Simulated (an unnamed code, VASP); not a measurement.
KCl: VASP beside the unnamed code

The input INCAR:

```
  PREC = Accurate
  ENCUT = 520
  EDIFF = 1E-8
  ISMEAR = -1
  SIGMA = 0.03
  LREAL = F
  LASPH = T
  NELM = 80
  ALGO = Normal
  ISIF = 2
  LWAVE = F
  LCHARG = F
  GGA = CA
  LEFG = T
  NBANDS = 15
```

Contents of KPOINTS:

```
regular mesh
0
Gamma
  7 7 7
```

File POSCAR:

```
KCl
1.0
    0.0000000000      3.1561000000      3.0614170000
    3.1561000000      0.0000000000      3.0614170000
    3.1561000000      3.1561000000      0.0000000000
K Cl
1 1
Direct
    0.0000000000      0.0000000000      0.0000000000
    0.5000000000      0.5000000000      0.5000000000
```

Input for the unnamed code:

```yaml
crystal:
  lattice:
    - [0.0, 3.1561, 3.061417]
    - [3.1561, 0.0, 3.061417]
    - [3.1561, 3.1561, 0.0]
  atoms:
    - { symbol: K, position: [0.0, 0.0, 0.0] }
    - { symbol: Cl, position: [0.5, 0.5, 0.5] }
kpoints:
  mp_grid: { grid: [7, 7, 7] }
scf:
  occupations: { method: fermi_dirac, width: 0.03 }
hamiltonian:
  xc: lda
  pseudopotentials: { kind: all_electron, datasets: crystal }
output:
  forces: true
  stress: true
  eigenvalues: true
  efg: { contact_densities: true }
```

Change from the starting cell: zz strain of -3 %, crystal datasets.

Alike in both runs: task electric field gradients; functional LDA; k mesh 7 × 7 × 7; occupations fermi-dirac, width 0.03 eV; no spin polarisation.

|  | VASP | unnamed code |
| --- | --- | --- |
| version | VASP 6.6.1 | unnamed code |
| potentials or method | VASP PAW LDA potentials, release 64 (K_sv, Cl), cutoff 520 eV | all-electron PAW with datasets made for the crystal, scalar-relativistic |

The unnamed code gave:

| Property | Result |
| --- | --- |
| gap on the k mesh at the Fermi level (eV) | 4.79 |
| pressure (GPa) | -1.6 |
| traceless stress, the component that is largest in VASP (GPa) | 0.71 |
| size of Vzz on the site where it differs most (V/Å²) | 6.1 |

Problem. Estimate VASP's values.

Solution. gap on the k mesh at the Fermi level (eV): 4.80; pressure (GPa): -1.5; traceless stress, the component that is largest in VASP (GPa): 0.73; size of Vzz on the site where it differs most (V/Å²): 6.3.

LDA's correlation is that of Perdew and Zunger in VASP and of Perdew and Wang (1992) in the unnamed code. The unnamed code ran all-electron here, and VASP with PAW potentials.

How long it took:

|  | VASP | unnamed code |
| --- | --- | --- |
| wall time | not given | 6.5 s |
| run on | 1 core | 1 thread |
| processor | Intel Xeon Platinum 8259CL (Skylake/Cascade Lake) | Arm Neoverse N1 |
| launch command | `mpirun -np 1 vasp_std > vasp.out` | `dft run input.yaml --threads 1 --pin off --max-ram 3072MiB --backend cpu --events-out ev --progress --plain --runs-dir out` |

Each run was timed once on a shared host, so it is rough. A run may also have computed things that aren't shown. The unnamed code was a development build. These times show the scale of the cost.
